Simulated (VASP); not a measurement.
# TaN (Fm-3m) in VASP: further runs, part 3 of 3

VASP 6.6.1. Earlier steps stand in the parts before.

**5. Single point, r2SCAN**

POSCAR reads:

```
TaN
1.0
    0.0000000000      2.2321080172      2.2321080172
    2.2321080172      0.0000000000      2.2321080172
    2.2321080172      2.2321080172      0.0000000000
Ta N
1 1
Direct
    0.0000000000      0.0000000000      0.0000000000
    0.5000000000      0.5000000000      0.5000000000
```

INCAR.step1 reads:

```
ALGO = Normal
EDIFF = 1E-5
ENCUT = 660
GGA = PE
GGA_COMPAT = F
ISMEAR = 0
LASPH = T
LCHARG = F
LREAL = F
LWAVE = T
NBANDS = 16
NELM = 120
PREC = Accurate
SIGMA = 0.1
```

INCAR.step2 reads:

```
ALGO = Normal
EDIFF = 1E-6
ENCUT = 660
GGA_COMPAT = F
ISIF = 2
ISMEAR = 0
ISTART = 1
LASPH = T
LCHARG = F
LMIXTAU = T
LREAL = F
LWAVE = F
METAGGA = R2SCAN
NBANDS = 16
NELM = 120
PREC = Accurate
SIGMA = 0.1
```

KPOINTS reads:

```
k-points
0
Gamma
  8 8 8
```

Potentials or basis: VASP PAW PBE potentials, release 64 (Ta_sv_GW, N).

Run with:

```bash
$ cat potpaw_PBE.64/Ta_sv_GW/POTCAR potpaw_PBE.64/N/POTCAR > POTCAR
$ cp INCAR.step1 INCAR
$ mpirun -np 1 vasp_std > vasp.out
$ cp INCAR.step2 INCAR
$ mpirun -np 1 vasp_std > vasp.out
```

OUTCAR:

```text
EDIFF = 1E-6
   ENCUT = 660
   ISIF = 2
   ISMEAR = 0
   ISTART = 1
   LASPH = T
   LREAL = F
   METAGGA = R2SCAN
   NELM = 120
   PREC = Accurate

 ion  position               nearest neighbor table
   1  0.000  0.000  0.000-   2 2.23   2 2.23   2 2.23   2 2.23   2 2.23   2 2.23
   2  0.500  0.500  0.500-   1 2.23   1 2.23   1 2.23   1 2.23   1 2.23   1 2.23

  LATTYP: Found a face centered cubic cell.
 ALAT       =     4.4642160344

  Lattice vectors:

 A1 = (   0.0000000000,   2.2321080172,   2.2321080172)
 A2 = (   2.2321080172,   0.0000000000,   2.2321080172)
[... 626 lines left out ...]
      4     -24.1718      2.00000
      5      -4.1885      2.00000
      6       3.9190      2.00000
[... 8 lines left out ...]
     15      23.5603      0.00000
     16      26.1403      0.00000

 [... further k-points ...]
[... 5 lines left out ...]
  --------------------------------------------------------------------------------------
  -------------------------------------------------------------------------------------
  Total       -2.0150413     -2.0150413     -2.0150413      0.0000000      0.0000000      0.0000000
  in kB     -145.1506252   -145.1506252   -145.1506252      0.0000000      0.0000000      0.0000000
  external PRESSURE =    -145.1506252 kB  Pullay stress =       0.0000000 kB

 VOLUME and BASIS-vectors are now :
 -----------------------------------------------------------------------------
  energy-cutoff  :      660.00
  volume of cell :       22.24
      direct lattice vectors                 reciprocal lattice vectors
     0.000000000  2.232108017  2.232108017    -0.224003496  0.224003496  0.224003496
     2.232108017  0.000000000  2.232108017     0.224003496 -0.224003496  0.224003496
     2.232108017  2.232108017  0.000000000     0.224003496  0.224003496 -0.224003496

 POSITION                                       TOTAL-FORCE (eV/Angst)
 -----------------------------------------------------------------------------------
      0.00000      0.00000      0.00000         0.000000      0.000000      0.000000
      2.23211      2.23211      2.23211         0.000000      0.000000     -0.000000
 -----------------------------------------------------------------------------------
    total drift:                                0.000000      0.000000      0.000000

  FREE ENERGIE OF THE ION-ELECTRON SYSTEM (eV)
  ---------------------------------------------------
  free  energy   TOTEN  =       -62.1390668869 eV

  energy  without entropy=      -62.1361024174  energy(sigma->0) =      -62.13758465
```

It took 50 s on 1 thread of AMD EPYC 9R45 (Zen 5), shared host; peak memory 0.15 GiB.

What came out:

```yaml
Free_energy: -62.1391 eV
Pressure: -14.5 GPa
Band_gap_on_the_k_mesh: zero (band 9 reaches 14.97 eV, above the bottom of band 10 at 11.15 eV)
```

Caveat: the PAW data sets were made with another functional, which shifts forces and pressure a little; spin-orbit coupling is left out, which moves the levels of the heavy elements.

**6. Single point, r2SCAN**

This run uses another cell than the first one, of 10.62 Å³/atom, 0.955 times its volume.

POSCAR reads:

```
TaN
1.0
    0.0000000000      2.1981229880      2.1981229880
    2.1981229880      0.0000000000      2.1981229880
    2.1981229880      2.1981229880      0.0000000000
Ta N
1 1
Direct
    0.0000000000      0.0000000000      0.0000000000
    0.5000000000      0.5000000000      0.5000000000
```

INCAR.step1 reads:

```
SYSTEM = TaN
  ALGO = Normal
  EDIFF = 1E-5
  ENCUT = 660
  GGA = PE
  GGA_COMPAT = .False.
  ISMEAR = 0
  LASPH = .True.
  LCHARG = .False.
  LREAL = .False.
  LWAVE = .True.
  NBANDS = 16
  NELM = 120
  PREC = Accurate
  SIGMA = 0.1
```

INCAR.step2 reads:

```
SYSTEM = TaN
  ALGO = Normal
  EDIFF = 1E-6
  ENCUT = 660
  GGA_COMPAT = .False.
  ISIF = 2
  ISMEAR = 0
  ISTART = 1
  LASPH = .True.
  LCHARG = .False.
  LMIXTAU = .True.
  LREAL = .False.
  LWAVE = .False.
  METAGGA = R2SCAN
  NBANDS = 16
  NELM = 120
  PREC = Accurate
  SIGMA = 0.1
```

KPOINTS reads:

```
k-points
0
Gamma
  16 16 16
  0 0 0
```

Potentials or basis: VASP PAW PBE potentials, release 64 (Ta_sv_GW, N).

Run with:

```bash
$ cat potpaw_PBE.64/Ta_sv_GW/POTCAR potpaw_PBE.64/N/POTCAR > POTCAR
$ cp INCAR.step1 INCAR
$ mpirun -np 1 vasp_std > vasp.out
$ cp INCAR.step2 INCAR
$ mpirun -np 1 vasp_std > vasp.out
```

It took 4.1 min on 1 thread of Intel Xeon Platinum 8259CL at 2.50GHz (Skylake/Cascade Lake), shared host; peak memory 0.23 GiB.

Results (log left out):

```
Free energy            : -62.2071 eV
Pressure               : 0.0 GPa
Band gap on the k mesh : zero (band 9 reaches 15.82 eV, above the bottom of band 10 at 11.73 eV)
```

Levels at points of the mesh, in eV from the Fermi level:
```tsv
k point	band 6	band 7	band 8	band 9	band 10	band 11	band 12	band 13
(0.00, 0.00, 0.00)	-4.15	-4.15	-4.15	-2.15	-2.15	-2.15	0.18	0.18
(0.50, 0.00, 0.00)	-10.82	-7.98	-7.98	1.94	1.94	2.08	4.04	7.86
(0.50, 0.50, 0.00)	-7.09	-5.60	-5.00	-5.00	2.26	3.57	3.57	4.75
```

Caveat: the PAW data sets were made with another functional, which shifts forces and pressure a little; spin-orbit coupling is left out, which moves the levels of the heavy elements.

**7. The runs side by side**

| task | potentials or basis | cell | k mesh | cutoff (eV) | second run | gap on the mesh (eV) | pressure (GPa) |
| --- | --- | --- | --- | --- | --- | --- | --- |
| single point | VASP PAW PBE potentials, release 64 (Ta_pv, N) | a = 3.157 Å, angles 60.0°, 2 atoms | 8 × 8 × 8 | 520 | - | none | -12.8 |
| single point | VASP PAW PBE potentials, release 64 (Ta_pv, N) | a = 3.109 Å, angles 60.0°, 2 atoms | 16 × 16 × 16 | 520 | - | none | 2.0 |
| relaxation of cell and atoms | VASP PAW PBE potentials, release 64 (Ta_pv, N) | relaxed from a = 3.109 Å, angles 60.0°, 2 atoms | 16 × 16 × 16 | 600 | - | none | 0.0 |
| single point | VASP PAW PBE potentials, release 64 (Ta_sv_GW, N) | a = 3.157 Å, angles 60.0°, 2 atoms | 8 × 8 × 8 | 660 | valence_matched | none | -14.5 |
| single point | VASP PAW PBE potentials, release 64 (Ta_sv_GW, N) | a = 3.109 Å, angles 60.0°, 2 atoms | 16 × 16 × 16 | 660 | valence_matched | none | 0.0 |

Alike in all rows: level r2SCAN; no spin polarisation; smearing gaussian 0.1 eV.

Caveats: the PAW data sets were made with another functional, which shifts forces and pressure a little; spin-orbit coupling is left out, which moves the levels of the heavy elements.

Total energies depend on the potentials used, so only differences within one code and one set of settings carry meaning.
